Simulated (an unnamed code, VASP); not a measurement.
# One calculation of NaF, two programs

The input POSCAR:

```
NaF
1.0
    0.0000000000      2.2972497876      2.2972497876
    2.2972497876      0.0000000000      2.2972497876
    2.2972497876      2.2972497876      0.0000000000
Na F
1 1
Direct
    0.0000000000      0.0000000000      0.0000000000
    0.5000000000      0.5000000000      0.5000000000
```

File INCAR.step1:

```
SYSTEM = NaF
ALGO = Normal ; EDIFF = 1E-5
ENCUT = 520 ; GGA = PE
ISIF = 2 ; ISMEAR = 0
LASPH = .TRUE. ; LCHARG = .FALSE.
LREAL = .FALSE. ; LWAVE = .TRUE.
NBANDS = 14 ; NELM = 80
PREC = Accurate ; SIGMA = 0.01
```

Contents of INCAR.step2:

```
SYSTEM = NaF
ALGO = Normal ; EDIFF = 1E-6
ENCUT = 520 ; GGA = PE
HFSCREEN = 0.2079 ; ISIF = 2
ISMEAR = 0 ; ISTART = 1
LASPH = .TRUE. ; LCHARG = .FALSE.
LHFCALC = .TRUE. ; LREAL = .FALSE.
LWAVE = .FALSE. ; NBANDS = 14
NELM = 80 ; PREC = Accurate
PRECFOCK = Normal ; SIGMA = 0.01
```

KPOINTS

```
k-points
0
G
  6 6 6
  0 0 0
```

Input for the unnamed code:

```yaml
crystal:
  lattice:
    - [0.0, 2.2972497876, 2.2972497876]
    - [2.2972497876, 0.0, 2.2972497876]
    - [2.2972497876, 2.2972497876, 0.0]
  atoms:
    - { symbol: Na, position: [0.0, 0.0, 0.0] }
    - { symbol: F, position: [0.5, 0.5, 0.5] }
kpoints:
  mp_grid: { grid: [6, 6, 6] }
  band_path:
    path:
      - [0.0, 0.0, 0.0]
      - [0.5, 0.0, 0.5]
      - [0.625, 0.25, 0.625]
      - [0.375, 0.375, 0.75]
      - [0.5, 0.5, 0.5]
      - [0.5, 0.25, 0.75]
    npoints: 1
hamiltonian:
  xc: hse06
scf:
  occupations: { method: fixed }
  n_extra_bands: 4
output:
  forces: true
  stress: true
  eigenvalues: true
```

Alike in both runs: task single point; functional HSE06; k mesh 6 × 6 × 6; no spin polarisation.

|  | VASP | unnamed code |
| --- | --- | --- |
| version | VASP 6.6.1 | unnamed code |
| potentials or method | VASP PAW PBE potentials, release 64 (Na_pv, F) | plane waves, PAW |
| plane-wave cutoff (eV) | 520 | 420 |
| occupations | gaussian, width 0.01 eV | fixed |
| valence electrons in the cell | 14 | 16 |

VASP gave:

| Quantity | Value |
| --- | --- |
| gap on the k mesh at the Fermi level (eV) | 8.60 |
| pressure (GPa) | 1.6 |

**Question.** Estimate the unnamed code's values.

**Answer.** gap on the k mesh at the Fermi level (eV): 8.63; pressure (GPa): 1.5.

VASP's potentials hold 14 valence electrons a cell and the unnamed code's 16, so a difference there can come from the potentials and not from the codes. The unnamed code's warnings: stress exchange threshold loose, stress scf threshold loose.

Run times:

- unnamed code: 15 s of wall time on 2 threads of an Arm Neoverse V1, started by `dft run input.yaml --threads 2 --pin off --max-ram 2211MiB --backend cpu --events-out ev --progress --plain --runs-dir out`.

Each time is that of a single run on a shared host, so it is rough. A run may also have computed things that aren't shown. The unnamed code was a development build. These times show the scale of the cost.
